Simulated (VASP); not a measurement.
Wanted: the native input for a VASP 6.6.1 run.

```yaml
Task: single point
Functional: PBE
Dispersion: D3(BJ)
Potentials_or_basis: VASP PAW PBE potentials, release 64 (As)
Cutoff: 400 eV
k_mesh: 12 × 12 × 1
Occupations: gaussian, width 0.03 eV
Spin: no spin polarisation
Dipole_correction: yes
Further_INCAR_settings: ALGO = Normal; EDIFF = 1e-06; NBANDS = 12; NELMDL = -8
```

The structure of As lies in POSCAR:

```
As
1.0
    3.5708954754      0.0000000000      0.0000000000
   -1.7854477377      3.0924861959      0.0000000000
    0.0000000000      0.0000000000     26.6000000028
As
2
Direct
    0.3333333333      0.6666666667      0.2631908320
    0.6666666667      0.3333333333      0.3157565363
```

One way to write it, as run:

INCAR

```
SYSTEM = As
ALGO = Normal
DIPOL = 0.5 0.5 0.289
EDIFF = 1E-6
ENCUT = 400
GGA = PE
GGA_COMPAT = .False.
IDIPOL = 3
ISIF = 2
ISMEAR = 0
IVDW = 12
LASPH = .True.
LCHARG = .False.
LDIPOL = .True.
LREAL = .False.
LWAVE = .False.
NBANDS = 12
NELM = 120
NELMDL = -8
PREC = Accurate
SIGMA = 0.03
```

KPOINTS

```
k-points
0
Gamma
  12 12 1
  0 0 0
```

Potentials or basis: VASP PAW PBE potentials, release 64 (As).

The run is started by

```console
$ cat potpaw_PBE.64/As/POTCAR > POTCAR
$ mpirun -np 1 vasp_std > vasp.out
```

Results of the run:

```
Largest force              : 0.090 eV/Å
Band gap on the k mesh     : 1.55 eV (least direct gap 2.04 eV)
Dispersion energy per atom : -0.212 eV
```

Run time: 66 s on 1 thread of Intel Xeon 8481C (shared host), peak memory 0.31 GiB.
